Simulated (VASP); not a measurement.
# SnTe (F-43m) in VASP: elastic constants with PBEsol

Aim: the elastic constants of SnTe with PBEsol.

All numbers are computed with VASP 6.6.1; they aren't measurements. Logs are shortened: lines on timing, memory, paths and dates and some standing lists are left out, and cuts for length are marked.

## 1. The cell of the first run

Symmetry: F-43m, No. 216, cubic system. The conventional cell has a = 7.222 Å, b = 7.222 Å, c = 7.222 Å, α = 90.00°, β = 90.00°, γ = 90.00°. Within 4.1 Å of Sn (site symmetry -43m) lie 4 Te at 3.13 Å. Within 4.1 Å of Te (site symmetry -43m) lie 4 Sn at 3.13 Å.

## 2. Elastic constants, PBEsol

Contents of INCAR:

```
PREC = Accurate
ENCUT = 600
EDIFF = 1E-8
ISMEAR = 0
SIGMA = 0.01
LREAL = False
LASPH = True
NELM = 80
ALGO = Normal
ISIF = 3
LWAVE = False
LCHARG = True
GGA = PS
NBANDS = 17
IBRION = 6
NFREE = 2
POTIM = 0.015
NSW = 1
```

Contents of KPOINTS:

```
regular mesh
0
Gamma
  6 6 6
```

Contents of POSCAR:

```
SnTe
1.0
    0.0000000000      3.6111460000      3.6111460000
    3.6111460000      0.0000000000      3.6111460000
    3.6111460000      3.6111460000      0.0000000000
Sn Te
1 1
Direct
    0.0000000000      0.0000000000      0.0000000000
    0.7500000000      0.7500000000      0.7500000000
```

Potentials or basis: VASP PAW PBE potentials, release 64 (Sn_d, Te).

On the command line:

```console
> cat potpaw_PBE.64/Sn_d/POTCAR potpaw_PBE.64/Te/POTCAR > POTCAR
> mpirun -np 1 vasp_std > vasp.out
```

OUTCAR:

```text
PREC = Accurate
   ENCUT = 600
   EDIFF = 1E-8
   ISMEAR = 0
   LREAL = False
   LASPH = True
   NELM = 80
   ISIF = 3
   GGA = PS
   IBRION = 6
   NFREE = 2
   POTIM = 0.015
   NSW = 1

 ion  position               nearest neighbor table
   1  0.000  0.000  0.000-   2 3.13   2 3.13   2 3.13   2 3.13
   2  0.750  0.750  0.750-   1 3.13   1 3.13   1 3.13   1 3.13

  LATTYP: Found a face centered cubic cell.
 ALAT       =     7.2222920000

  Lattice vectors:

 A1 = (   0.0000000000,   3.6111460000,   3.6111460000)
 A2 = (   3.6111460000,   0.0000000000,   3.6111460000)
 A3 = (   3.6111460000,   3.6111460000,   0.0000000000)

Analysis of symmetry for initial positions (statically):
=====================================================================
 Subroutine PRICEL returns:
 Original cell was already a primitive cell.

 Routine SETGRP: Setting up the symmetry group for a
 face centered cubic supercell.

 Subroutine GETGRP returns: Found 24 space group operations
 (whereof 24 operations were pure point group operations)
 out of a pool of 48 trial point group operations.

The static configuration has the point symmetry T_d .

Analysis of symmetry for dynamics (positions and initial velocities):
=====================================================================
 Subroutine PRICEL returns:
 Original cell was already a primitive cell.

 Routine SETGRP: Setting up the symmetry group for a
 face centered cubic supercell.

 Subroutine GETGRP returns: Found 24 space group operations
 (whereof 24 operations were pure point group operations)
 out of a pool of 48 trial point group operations.

The dynamic configuration has the point symmetry T_d .

 Subroutine INISYM returns: Found 24 space group operations
 (whereof 24 operations are pure point group operations),
 and found     1 'primitive' translations

----------------------------------------------------------------------------------------

                                     Primitive cell

  volume of cell :      94.1814

  direct lattice vectors                    reciprocal lattice vectors
     0.000000000  3.611146000  3.611146000    -0.138460201  0.138460201  0.138460201
     3.611146000  0.000000000  3.611146000     0.138460201 -0.138460201  0.138460201
     3.611146000  3.611146000  0.000000000     0.138460201  0.138460201 -0.138460201

  length of vectors
     5.106931649  5.106931649  5.106931649     0.239820102  0.239820102  0.239820102

  position of ions in fractional coordinates (direct lattice)
     0.000000000  0.000000000  0.000000000
     0.750000000  0.750000000  0.750000000

  ion indices of the primitive-cell ions
   primitive index   ion index
                 1           1
                 2           2

----------------------------------------------------------------------------------------

 KPOINTS: regular mesh

Automatic generation of k-mesh.
 Grid dimensions read from file:
 generate k-points for:    6    6    6

 Generating k-lattice:

  Cartesian coordinates                     Fractional coordinates (reciprocal lattice)
    -0.023076700  0.023076700  0.023076700     0.166666667  0.000000000  0.000000000
     0.023076700 -0.023076700  0.023076700     0.000000000  0.166666667  0.000000000
     0.023076700  0.023076700 -0.023076700     0.000000000  0.000000000  0.166666667

  Length of vectors
     0.039970017  0.039970017  0.039970017

  Shift w.r.t. Gamma in fractional coordinates (k-lattice)
     0.000000000  0.000000000  0.000000000

 Subroutine IBZKPT returns following result:
 ===========================================

 Found     16 irreducible k-points:

 Following reciprocal coordinates:
            Coordinates               Weight
  0.000000  0.000000  0.000000      1.000000
  0.166667  0.000000  0.000000      8.000000
  0.333333  0.000000  0.000000      8.000000
  0.500000  0.000000  0.000000      4.000000
  0.166667  0.166667  0.000000      6.000000
  0.333333  0.166667  0.000000     24.000000
[... 8 lines left out ...]
 -0.333333  0.333333  0.166667     24.000000
 -0.333333  0.500000  0.166667     12.000000
   k-points           NKPTS =     16   k-points in BZ     NKDIM =     16   number of bands    NBANDS=     17
   number of dos      NEDOS =    301   number of ions     NIONS =      2
[... 31 lines left out ...]
   ISMEAR =     0;   SIGMA  =   0.01  broadening in eV -4-tet -1-fermi 0-gaus
   EFERMI_NEDOS =   21; number of points for ismear=-14 and -15
   IALGO  =     38    algorithm
   IMIX   =      4    mixing-type and parameters
     AMIX     =   0.40;   BMIX     =  1.00
     AMIX_MAG =   1.60;   BMIX_MAG =  1.00
  volume/ion in A,a.u.               =      47.09       317.78
  Fermi-wavevector in a.u.,A,eV,Ry     =   0.976704  1.845704 12.979296  0.953951
  Thomas-Fermi vector in A             =   2.107344
   LORBIT       =      0    0 simple, 1 ext, 2 COOP (PROOUT), +10 PAW based schemes
   GGA     = PS    functional components
   LHFCALC =     F    Hartree Fock is set to
   AEXX    =    0.0000 exact exchange contribution
   IVDW    =     0    specifies the selected vdW correction
   LEPSILON=     F    determine dielectric tensor
   LRPA    =     F    only Hartree local field effects (RPA)
 finite differences with symmetry
 non-spin polarized calculation
 Gauss-broadening in eV      SIGMA  =   0.01
  energy-cutoff  :      600.00
  volume of cell :       94.18
 maximum number of plane-waves:      3158
 NGX is ok and might be reduce to    42
   NGX = 21   NGY = 21   NGZ = 21

--------------------------------------- Ionic step        1  -------------------------------------------

 number of electron      20.0000000 magnetization

 Free energy of the ion-electron system (eV)
  ---------------------------------------------------
  ext. energy  EPLUGINS =         0.00000000
  ---------------------------------------------------
  free energy    TOTEN  =        -7.60219606 eV

  energy without entropy =       -7.60219606  energy(sigma->0) =       -7.60219606

------------------------ aborting loop because EDIFF is reached ----------------------------------------

  FORCE on cell =-STRESS in cart. coord.  units (eV):
  Direction    XX          YY          ZZ          XY          YZ          ZX
  --------------------------------------------------------------------------------------
  -------------------------------------------------------------------------------------
  Total       -0.7907432     -0.7907432     -0.7907432     -0.0000000      0.0000000     -0.0000000
  in kB      -13.4518161    -13.4518161    -13.4518161     -0.0000000      0.0000000     -0.0000000
  external PRESSURE =     -13.4518161 kB  Pullay stress =       0.0000000 kB
[... 89 lines left out ...]
  FREE ENERGIE OF THE ION-ELECTRON SYSTEM (eV)
  ---------------------------------------------------
  free  energy   TOTEN  =        -7.6124805149 eV

  energy  without entropy=       -7.6124805149  energy(sigma->0) =       -7.61248051

[... ionic steps 4 to 14 ...]

--------------------------------------- Ionic step       15  -------------------------------------------

 number of electron      20.0000000 magnetization

------------------------ aborting loop because EDIFF is reached ----------------------------------------
[... 67 lines left out ...]
--------------------------------------- Ionic step       17  -------------------------------------------

 number of electron      20.0000000 magnetization

 Free energy of the ion-electron system (eV)
  ---------------------------------------------------
  ext. energy  EPLUGINS =         0.00000000
  ---------------------------------------------------
  free energy    TOTEN  =        -7.60193945 eV

  energy without entropy =       -7.60193945  energy(sigma->0) =       -7.60193945

 E-fermi :   2.9405     XC(G=0):  -7.6260

 val. band max:        2.8759353911   @ k =  -0.3333   0.5000   0.1667
 cond. band min:       3.1031677977   @ k =   0.5000   0.5000   0.0000
 fundamental gap:      0.2272324067
 Fermi energy:         2.9405128016

 k-point     1 :       0.0000    0.0000    0.0000
  band No.  band energies     occupation
      1     -18.6602      2.00000
      2     -18.6597      2.00000
      3     -18.6590      2.00000
      4     -18.6503      2.00000
      5     -18.6502      2.00000
      6      -8.5046      2.00000
[... 457 lines left out ...]
      4     -18.6501      2.00000
      5     -18.6500      2.00000
      6      -7.9110      2.00000
[... 9 lines left out ...]
     16      10.0086      0.00000
     17      10.2043      0.00000

 [... further k-points ...]

------------------------ aborting loop because EDIFF is reached ----------------------------------------

  FORCE on cell =-STRESS in cart. coord.  units (eV):
  Direction    XX          YY          ZZ          XY          YZ          ZX
  --------------------------------------------------------------------------------------
  -------------------------------------------------------------------------------------
  Total       -0.7908640     -0.7903224     -0.7903224      0.0000000     -0.0475150      0.0000000
  in kB      -13.4538710    -13.4446581    -13.4446581      0.0000000     -0.8083059      0.0000000
  external PRESSURE =     -13.4477290 kB  Pullay stress =       0.0000000 kB
[... 17 lines left out ...]
  FREE ENERGIE OF THE ION-ELECTRON SYSTEM (eV)
  ---------------------------------------------------
  free  energy   TOTEN  =        -7.6019394536 eV

  energy  without entropy=       -7.6019394536  energy(sigma->0) =       -7.60193945

 INTERNAL STRAIN TENSORS FROM STRAINED CELLS
 ============================================

 INTERNAL STRAIN TENSOR FOR ION    1 for displacements in x,y,z  (eV/Angst):
          X           Y           Z          XY          YZ          ZX
  --------------------------------------------------------------------------------
  x    -0.00000    -0.00000     0.00000     0.00000    -3.16854    -0.00000
  y    -0.00000     0.00000     0.00000     0.00000     0.00000    -3.16864
  z    -0.00000    -0.00000     0.00000    -3.16886    -0.00000    -0.00000

 INTERNAL STRAIN TENSORS FROM DISPLACED ATOMS
 ============================================

 INTERNAL STRAIN TENSOR FOR ION    1 for displacements in x,y,z  (eV/Angst):
          X           Y           Z          XY          YZ          ZX
  --------------------------------------------------------------------------------
  x    -0.00000     0.00000     0.00000     0.00000    -3.16371     0.00000
  y    -0.00000     0.00000    -0.00000     0.00000     0.00000    -3.16371
  z     0.00000     0.00000    -0.00000    -3.16371     0.00000     0.00000

 INTERNAL STRAIN TENSOR FOR ION    2 for displacements in x,y,z  (eV/Angst):
          X           Y           Z          XY          YZ          ZX
  --------------------------------------------------------------------------------
  x     0.00000     0.00000     0.00000     0.00000     3.16845     0.00000
  y    -0.00000     0.00000    -0.00000     0.00000     0.00000     3.16845
  z     0.00000     0.00000     0.00000     3.16845     0.00000     0.00000

 Eigenvectors and eigenvalues of the dynamical matrix
 ----------------------------------------------------

   1 f  =    3.007539 THz    18.896926 2PiTHz  100.320709 cm-1    12.438177 meV
             X         Y         Z           dx          dy          dz
      0.000000  0.000000  0.000000    -0.000000    0.641630    0.325025
      5.416719  5.416719  5.416719    -0.000000   -0.619763   -0.313948
[... 21 lines left out ...]
   6 f/i=    0.002155 THz     0.013541 2PiTHz    0.071889 cm-1     0.008913 meV
             X         Y         Z           dx          dy          dz
      0.000000  0.000000  0.000000     0.346880   -0.491258   -0.347864
      5.416719  5.416719  5.416719     0.359118   -0.508591   -0.360138

--------------------------------------------------------------------------------------------------------

 ELASTIC MODULI CONTR FROM IONIC RELAXATION (kBar)
 Direction    XX          YY          ZZ          XY          YZ          ZX
 --------------------------------------------------------------------------------
 XX          -0.0000      0.0000      0.0000      0.0000     -0.0000     -0.0000
 YY           0.0000     -0.0000      0.0000      0.0000      0.0000      0.0000
 ZZ           0.0000      0.0000     -0.0000     -0.0000      0.0000     -0.0000
 XY           0.0000      0.0000     -0.0000    -74.9187      0.0000      0.0000
 YZ          -0.0000      0.0000      0.0000      0.0000    -74.9187      0.0000
 ZX          -0.0000      0.0000     -0.0000      0.0000      0.0000    -74.9187
 --------------------------------------------------------------------------------

 TOTAL ELASTIC MODULI (kBar)
 Direction    XX          YY          ZZ          XY          YZ          ZX
 --------------------------------------------------------------------------------
 XX         254.0932    222.8716    222.8716      0.0000     -0.0000     -0.0000
 YY         222.8716    254.0932    222.8716      0.0000      0.0000      0.0000
 ZZ         222.8716    222.8716    254.0932     -0.0000      0.0000     -0.0000
 XY           0.0000      0.0000     -0.0000    -78.3159      0.0000      0.0000
 YZ          -0.0000      0.0000      0.0000      0.0000    -78.3159      0.0000
 ZX          -0.0000      0.0000     -0.0000      0.0000      0.0000    -78.3159
 --------------------------------------------------------------------------------
```

Wall time 14 min (1 thread of AMD EPYC 9R14 (Zen 4), shared host); peak memory 0.41 GiB.

What came out:

```yaml
Elastic_constants_C11_C12_C44: 24, 21, -8 GPa
Voigt_bulk_modulus: 22 GPa
Highest_phonon_frequency_at_Γ_LO-TO_splitting_left_out: 100 cm⁻¹
```

Phonon frequencies in cm⁻¹ (negative: imaginary):
```tsv
q point	frequencies
(0.000, 0.000, 0.000)	0 0 0 100 100 100
```

Elastic tensor in Voigt notation (GPa, in the Cartesian axes of the cell as first typed):
```
24 21 21  0  0  0
21 24 21  0  0  0
21 21 24  0  0  0
 0  0  0 -8  0  0
 0  0  0  0 -8  0
 0  0  0  0  0 -8
```

Clamped-ion elastic tensor (GPa):
```
24 21 21  0  0  0
21 24 21  0  0  0
21 21 24  0  0  0
 0  0  0  0  0  0
 0  0  0  0  0  0
 0  0  0  0  0  0
```

Pressure term: the cell is under a tension of 1.3 GPa (a pressure of −1.3 GPa), the mean of the first three numbers on the first "in kB" line of OUTCAR. By convention, VASP's IBRION = 6 tables give the curvature of the energy in logarithmic strain, while the moduli and stability follow from the slopes of stress against strain. In a stressed cell the two differ by the pressure in the nine constants of the upper-left block (C11, C12, …, C33). So 1.3 GPa was taken from those nine, and the others, such as C44, are unchanged. That makes C11 24 GPa in place of 25, and the Voigt bulk modulus 22 GPa in place of 23. The table in the OUTCAR excerpt is as VASP printed it.

Caveat: the cell is under stress, which shifts elastic constants; the elastic tensor has a negative eigenvalue, so either the cell is unstable as it stands or the mesh is too thin; the PAW data sets were made with another functional, which shifts forces and pressure a little; spin-orbit coupling is left out, which moves the levels of the heavy elements.
